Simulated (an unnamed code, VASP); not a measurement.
## Ga2O3: VASP beside the unnamed code

INCAR

```
SYSTEM = Ga2O3
ALGO = Normal ; EDIFF = 1E-6
ENCUT = 600 ; GGA = PE
GGA_COMPAT = .False. ; ISIF = 2
ISMEAR = 0 ; LASPH = .True.
LCHARG = .False. ; LREAL = .False.
LWAVE = .False. ; NBANDS = 55
NELM = 120 ; PREC = Accurate
SIGMA = 0.1
```

File KPOINTS:

```
k-points
0
Gamma
  6 6 6
  0 0 0
```

File POSCAR:

```
Ga2O3
1.0
    2.5000000000      1.4433757000      4.4900000000
   -2.5000000000      1.4433757000      4.4900000000
    0.0000000000     -2.8867513000      4.4900000000
Ga O
4 6
Direct
    0.3550000000      0.3550000000      0.3550000000
    0.1450000000      0.1450000000      0.1450000000
    0.6450000000      0.6450000000      0.6450000000
    0.8550000000      0.8550000000      0.8550000000
    0.5550000000      0.9450000000      0.2500000000
    0.2500000000      0.5550000000      0.9450000000
    0.9450000000      0.2500000000      0.5550000000
    0.4450000000      0.0550000000      0.7500000000
    0.7500000000      0.4450000000      0.0550000000
    0.0550000000      0.7500000000      0.4450000000
```

Input for the unnamed code:

```yaml
crystal:
  lattice:
    - [2.5, 1.4433757, 4.49]
    - [-2.5, 1.4433757, 4.49]
    - [0.0, -2.8867513, 4.49]
  atoms:
    - { symbol: Ga, position: [0.355, 0.355, 0.355] }
    - { symbol: Ga, position: [0.145, 0.145, 0.145] }
    - { symbol: Ga, position: [0.645, 0.645, 0.645] }
    - { symbol: Ga, position: [0.855, 0.855, 0.855] }
    - { symbol: O, position: [0.555, 0.945, 0.25] }
    - { symbol: O, position: [0.25, 0.555, 0.945] }
    - { symbol: O, position: [0.945, 0.25, 0.555] }
    - { symbol: O, position: [0.445, 0.055, 0.75] }
    - { symbol: O, position: [0.75, 0.445, 0.055] }
    - { symbol: O, position: [0.055, 0.75, 0.445] }
basis:
  ecutwfc: 420
kpoints:
  mp_grid: { grid: [6, 6, 6] }
hamiltonian:
  xc: pbe
  pseudopotentials: { kind: paw, paw: { folder: soft_1 } }
scf:
  occupations: { method: gaussian, width: 0.1 }
output:
  forces: true
  stress: true
  eigenvalues: true
```

Alike in both runs: task single point; functional PBE; k mesh 6 × 6 × 6; occupations gaussian, width 0.1 eV; no spin polarisation.

|  | VASP | unnamed code |
| --- | --- | --- |
| version | VASP 6.6.1 | unnamed code |
| potentials or method | VASP PAW PBE potentials, release 64 (Ga_d, O) | scalar-relativistic, plane waves, PAW |
| plane-wave cutoff (eV) | 600 | 420 |
| valence electrons in the cell | 88 | 88 |

VASP gave:

```
gap on the k mesh at the Fermi level (eV)                     : 2.76
least direct gap on the mesh (eV)                             : 3.01
pressure (GPa)                                                : 8.2
traceless stress, the component that is largest in VASP (GPa) : -0.29
rms of the force components (eV/Å)                            : 0.068
```

Q: Estimate the unnamed code's values.

A: gap on the k mesh at the Fermi level (eV): 2.77; least direct gap on the mesh (eV): 3.03; pressure (GPa): 7.5; traceless stress, the component that is largest in VASP (GPa): -0.22; rms of the force components (eV/Å): 0.067.

Atom by atom the forces differ by 0.006 eV/Å (rms over components).

Run times:

- unnamed code: 2.1 s of wall time on 8 threads of an Intel Xeon 6975P-C (Granite Rapids), started by `dft run input.yaml --threads 8 --pin off --max-ram 24576MiB --backend cpu --events-out ev --progress --plain --runs-dir out`.

Each time is that of a single run on a shared host, so it is rough. A time includes anything else that the run computed. The unnamed code was a development build.
